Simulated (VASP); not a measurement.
SrTaO2, 4 atoms in the cell. The structure is tetragonal, space group P4/mmm (No. 123). Conventional cell: a = 3.387 Å, b = 3.387 Å, c = 4.778 Å, α = 90.00°, β = 90.00°, γ = 90.00°. Within 3.2 Å of Sr (site symmetry 4/mmm) lie 6 O at 2.39 Å. Within 3.2 Å of Ta (site symmetry 4/mmm) lie 6 O at 2.39 Å. O (site symmetry 4/mmm) has 2 Sr at 2.39 Å and 4 Ta at 2.39 Å within 3.2 Å. O (site symmetry 4/mmm) has 2 Ta at 2.39 Å and 4 Sr at 2.39 Å within 3.2 Å. The cell was generated, and may not be a known phase.

| Property | Result |
| --- | --- |
| Program | VASP 6.6.1 |
| Task | single point |
| Functional | PBE |
| Potentials or basis | VASP PAW PBE potentials, release 64 (Sr_sv, Ta_pv, O) |
| Cutoff | 600 eV |
| k mesh | 6 × 6 × 4 |
| Occupations | gaussian, width 0.2 eV |
| Spin | no spin polarisation |
| Dipole correction | no |
| Further INCAR settings | ALGO = Normal; EDIFF = 1e-06; NBANDS = 24 |

Potentials or basis: VASP PAW PBE potentials, release 64 (Sr_sv, Ta_pv, O).

Launch:

```bash
$ cat potpaw_PBE.64/Sr_sv/POTCAR potpaw_PBE.64/Ta_pv/POTCAR potpaw_PBE.64/O/POTCAR > POTCAR
$ mpirun -np 1 vasp_std > vasp.out
```

Hardware: 1 thread of Intel Xeon 8481C, with other jobs on the host.

**Question.** How long does it take, and how much memory?

**Answer.** It took 49 s on 1 thread of Intel Xeon 8481C, on a shared host, peak memory 0.21 GiB. Counts: scf iterations 14, k points 30.
